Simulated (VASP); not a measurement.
GaBAs2:

```
B As Ga
1.0
     3.80584    0.00000    0.00000
     0.00000    3.80584    0.00000
     0.00000    0.00000    5.56573
B As Ga
1 2 1
Direct
  0.00000 0.00000 0.00000
  0.00000 0.50000 0.21553
  0.50000 0.00000 0.78447
  0.50000 0.50000 0.50000
```

This cell differs from its parent crystal: strain +3.9%.

Base run:

```yaml
Program: VASP 6.6.1
Functional: r2SCAN
Potentials_or_basis: VASP PAW PBE potentials, release 64 (B, As, Ga_d)
Cutoff: 550 eV
k_mesh: 8 × 8 × 6
Occupations: gaussian, width 0.01 eV
Spin: no spin polarisation
```

Its results: band gap on the k mesh 0.55 eV; pressure -8.7 GPa.

The run is repeated on the same cell with these changes: functional from r2SCAN to PBE; cutoff from 550 eV to 500 eV; occupations from gaussian, width 0.01 eV to fermi-dirac, width 0.02 eV. What comes out?

Band gap on the k mesh 0.29 eV; pressure -6.2 GPa.

Caveats: the cell stands under tension; semilocal functionals underestimate gaps, and a narrow one can read as zero; the PAW data sets were made with another functional, which shifts forces and pressure a little (at least some runs).

A k mesh can miss the band edges.

Wall times with 4 atoms in the input: PBE single point, 76 s; r2SCAN single point, 6 min. They ran on one MPI rank of Intel Xeon (Emerald Rapids). Launch command: `mpirun -np 1 vasp_std > vasp.out`. The times give a sense of scale, and aren't a controlled comparison. The hosts were shared with other jobs.
